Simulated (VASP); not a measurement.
# BP3 (P6_3/mmc) in VASP: single point with PBE

Aim: the single point of BP3 with PBE.

Everything below comes from runs of VASP 6.6.1. Logs are shortened: lines on timing, memory, paths and dates and some standing lists are left out, and cuts for length are marked.

## 1. The cell of the first run

The structure is hexagonal, space group P6_3/mmc (No. 194). Conventional cell: a = 3.236 Å, b = 3.236 Å, c = 20.985 Å, α = 90.00°, β = 90.00°, γ = 120.00°. Within 2.5 Å of B (site symmetry -6m2) lie 3 P at 1.87 Å. P (site symmetry -6m2) has 3 B at 1.87 Å within 2.5 Å. Within 3.0 Å of P (site symmetry 3m) lie 3 P at 2.25 Å.

## 2. Single point, PBE

INCAR

```
PREC = Accurate
ENCUT = 500
EDIFF = 1E-6
ISMEAR = 0
SIGMA = 0.1
LREAL = False
LASPH = True
NELM = 120
ALGO = Normal
ISIF = 2
LWAVE = False
LCHARG = True
GGA = PE
LELF = True
LVHAR = True
NBANDS = 28
GGA_COMPAT = False
```

KPOINTS

```
Automatic mesh
0
Gamma
  6 6 1
```

POSCAR

```
BP3
1.0
    3.2361486946      0.0000000000      0.0000000000
   -1.6180743473      2.8025869800      0.0000000000
    0.0000000000      0.0000000000     20.9849640183
B P
2 6
Direct
    0.3333333333      0.6666666667      0.2500000000
    0.6666666667      0.3333333333      0.7500000000
    0.0000000000      0.0000000000      0.2500000000
    1.0000000000      0.0000000000      0.7500000000
    0.3333333333      0.6666666667      0.4701906442
    0.6666666667      0.3333333333      0.9701906442
    0.3333333333      0.6666666667      0.0298093558
    0.6666666667      0.3333333333      0.5298093558
```

Potentials or basis: VASP PAW PBE potentials, release 64 (B, P).

On the command line:

```console
cat potpaw_PBE.64/B/POTCAR potpaw_PBE.64/P/POTCAR > POTCAR
mpirun -np 1 vasp_std > vasp.out
```

OUTCAR:

```text
PREC = Accurate
   ENCUT = 500
   EDIFF = 1E-6
   ISMEAR = 0
   LREAL = False
   LASPH = True
   NELM = 120
   ISIF = 2
   GGA = PE

 ion  position               nearest neighbor table
   1  0.333  0.667  0.250-   3 1.87   3 1.87   3 1.87
   2  0.667  0.333  0.750-   4 1.87   4 1.87   4 1.87
   3  0.000  0.000  0.250-   1 1.87   1 1.87   1 1.87
   4  0.000  0.000  0.750-   2 1.87   2 1.87   2 1.87
   5  0.333  0.667  0.470-   8 2.25   8 2.25   8 2.25
   6  0.667  0.333  0.970-   7 2.25   7 2.25   7 2.25
   7  0.333  0.667  0.030-   6 2.25   6 2.25   6 2.25
   8  0.667  0.333  0.530-   5 2.25   5 2.25   5 2.25

  LATTYP: Found a hexagonal cell.
 ALAT       =     3.2361486946
 C/A-ratio  =     6.4845487642

  Lattice vectors:

 A1 = (   3.2361486946,   0.0000000000,   0.0000000000)
 A2 = (  -1.6180743473,   2.8025869800,   0.0000000000)
 A3 = (   0.0000000000,   0.0000000000,  20.9849640183)

Analysis of symmetry for initial positions (statically):
=====================================================================
 Subroutine PRICEL returns:
 Original cell was already a primitive cell.

 Routine SETGRP: Setting up the symmetry group for a
 hexagonal supercell.

 Subroutine GETGRP returns: Found 24 space group operations
 (whereof 12 operations were pure point group operations)
 out of a pool of 24 trial point group operations.

The static configuration has the point symmetry D_3d.
 The point group associated with its full space group is D_6h.

Analysis of symmetry for dynamics (positions and initial velocities):
=====================================================================
 Subroutine PRICEL returns:
 Original cell was already a primitive cell.

 Routine SETGRP: Setting up the symmetry group for a
 hexagonal supercell.

 Subroutine GETGRP returns: Found 24 space group operations
 (whereof 12 operations were pure point group operations)
 out of a pool of 24 trial point group operations.

The dynamic configuration has the point symmetry D_3d.
 The point group associated with its full space group is D_6h.

 Subroutine INISYM returns: Found 24 space group operations
[... 89 lines left out ...]
   ENCUT  =  500.0 eV  36.75 Ry    6.06 a.u.   5.90  5.90 38.26*2*pi/ulx,y,z
   NELM   =    120;   NELMIN=  2; NELMDL= -5     # of ELM steps
   EDIFF  = 0.1E-05   stopping-criterion for ELM
   LREAL  =      F    real-space projection
   EDIFFG = 0.1E-04   stopping-criterion for IOM
   NSW    =      0    number of steps for IOM
   IBRION =     -1    ionic relax: 0-MD 1-quasi-New 2-CG
   NFREE  =      0    steps in history (QN), initial steepest desc. (CG)
   ISIF   =      2    stress and relaxation
   ISYM   =      2    0-nonsym 1-usesym 2-fastsym
   POTIM  = 0.5000    time-step for ionic-motion
   TEBEG  =    0.0;   TEEND  =   0.0 temperature during run
   PSTRESS=    0.0 pullay stress
   NELECT =      36.0000    total number of electrons
   NUPDOWN=      -1.0000    fix difference up-down
   EMIN   =  10.00;   EMAX   =-10.00  energy-range for DOS
   EFERMI =   0.00;   METHOD = LEGACY
   ISMEAR =     0;   SIGMA  =   0.10  broadening in eV -4-tet -1-fermi 0-gaus
   EFERMI_NEDOS =   21; number of points for ismear=-14 and -15
   IALGO  =     38    algorithm
   IMIX   =      4    mixing-type and parameters
     AMIX     =   0.40;   BMIX     =  1.00
     AMIX_MAG =   1.60;   BMIX_MAG =  1.00
  volume/ion in A,a.u.               =      23.79       160.55
  Fermi-wavevector in a.u.,A,eV,Ry     =   0.939746  1.775862 12.015607  0.883122
  Thomas-Fermi vector in A             =   2.067089
   LORBIT       =      0    0 simple, 1 ext, 2 COOP (PROOUT), +10 PAW based schemes
   GGA     = PE    functional components
   LHFCALC =     F    Hartree Fock is set to
   AEXX    =    0.0000 exact exchange contribution
   IVDW    =     0    specifies the selected vdW correction
   LEPSILON=     F    determine dielectric tensor
   LRPA    =     F    only Hartree local field effects (RPA)
 non-spin polarized calculation
 Gauss-broadening in eV      SIGMA  =   0.10
  energy-cutoff  :      500.00
  volume of cell :      190.32
 maximum number of plane-waves:      4839
 NGX is ok and might be reduce to    24
   NGX = 11   NGY = 11   NGZ = 77

 number of electron      35.9999996 magnetization

 Free energy of the ion-electron system (eV)
  ---------------------------------------------------
  ext. energy  EPLUGINS =         0.00000000
  ---------------------------------------------------
  free energy    TOTEN  =       -45.71998809 eV

  energy without entropy =      -45.71998809  energy(sigma->0) =      -45.71998809

 E-fermi :   2.7884     XC(G=0):  -7.8452

 val. band max:        2.3567035925   @ k =   0.3333   0.3333   0.0000
 cond. band min:       3.2777098110   @ k =   0.3333   0.3333   0.0000
 fundamental gap:      0.9210062186
 Fermi energy:         2.7883936158

 k-point     1 :       0.0000    0.0000    0.0000
  band No.  band energies     occupation
      1     -12.8093      2.00000
      2     -12.8093      2.00000
      3     -11.1953      2.00000
      4     -11.1951      2.00000
      5      -5.1043      2.00000
      6      -5.0990      2.00000
[... 206 lines left out ...]
     27       8.8524      0.00000
     28       8.8524      0.00000

------------------------ aborting loop because EDIFF is reached ----------------------------------------

  FORCE on cell =-STRESS in cart. coord.  units (eV):
  Direction    XX          YY          ZZ          XY          YZ          ZX
  --------------------------------------------------------------------------------------
  -------------------------------------------------------------------------------------
  Total        0.0789437      0.0789437     -0.3420929     -0.0000000     -0.0000000      0.0000000
  in kB        0.6645572      0.6645572     -2.8797767     -0.0000000     -0.0000000      0.0000000
  external PRESSURE =      -0.5168874 kB  Pullay stress =       0.0000000 kB

 VOLUME and BASIS-vectors are now :
 -----------------------------------------------------------------------------
  energy-cutoff  :      500.00
  volume of cell :      190.32
      direct lattice vectors                 reciprocal lattice vectors
     3.236148695  0.000000000  0.000000000     0.309009287  0.178406595  0.000000000
    -1.618074347  2.802586980  0.000000000     0.000000000  0.356813190  0.000000000
     0.000000000  0.000000000 20.984964018     0.000000000  0.000000000  0.047653167

 POSITION                                       TOTAL-FORCE (eV/Angst)
 -----------------------------------------------------------------------------------
     -0.00000      1.86839      5.24624         0.000000      0.000000      0.000000
      1.61807      0.93420     15.73872         0.000000      0.000000      0.000000
      0.00000      0.00000      5.24624        -0.000000     -0.000000      0.000000
      0.00000      0.00000     15.73872         0.000000      0.000000      0.000000
     -0.00000      1.86839      9.86693         0.000000      0.000000      0.134981
      1.61807      0.93420     20.35942        -0.000000      0.000000      0.134981
     -0.00000      1.86839      0.62555         0.000000     -0.000000     -0.134981
      1.61807      0.93420     11.11803        -0.000000     -0.000000     -0.134981
 -----------------------------------------------------------------------------------
    total drift:                                0.000000     -0.000000      0.000000

  FREE ENERGIE OF THE ION-ELECTRON SYSTEM (eV)
  ---------------------------------------------------
  free  energy   TOTEN  =       -45.7199880932 eV

  energy  without entropy=      -45.7199880932  energy(sigma->0) =      -45.71998809
```

Run time: 52 s. Hardware: 1 thread of Intel Xeon 8481C, shared host; peak memory 0.29 GiB.

What came out:

- Free energy: -45.7200 eV
- Pressure: -0.1 GPa
- Largest force: 0.135 eV/Å
- Band gap on the k mesh: 0.92 eV

Forces in eV/Å, atoms in the order of the input:
```
B    0.000  0.000  0.000
B    0.000  0.000  0.000
P    0.000  0.000  0.000
P    0.000  0.000  0.000
P    0.000  0.000  0.135
P    0.000  0.000  0.135
P    0.000  0.000 -0.135
P    0.000  0.000 -0.135
```

Stress tensor (GPa, compression positive):
```
 0.07  0.00  0.00
 0.00  0.07  0.00
 0.00  0.00 -0.29
```

Caveat: this functional lacks dispersion, which binds layers or chains, so the pressure and a relaxed spacing across them are unreliable.
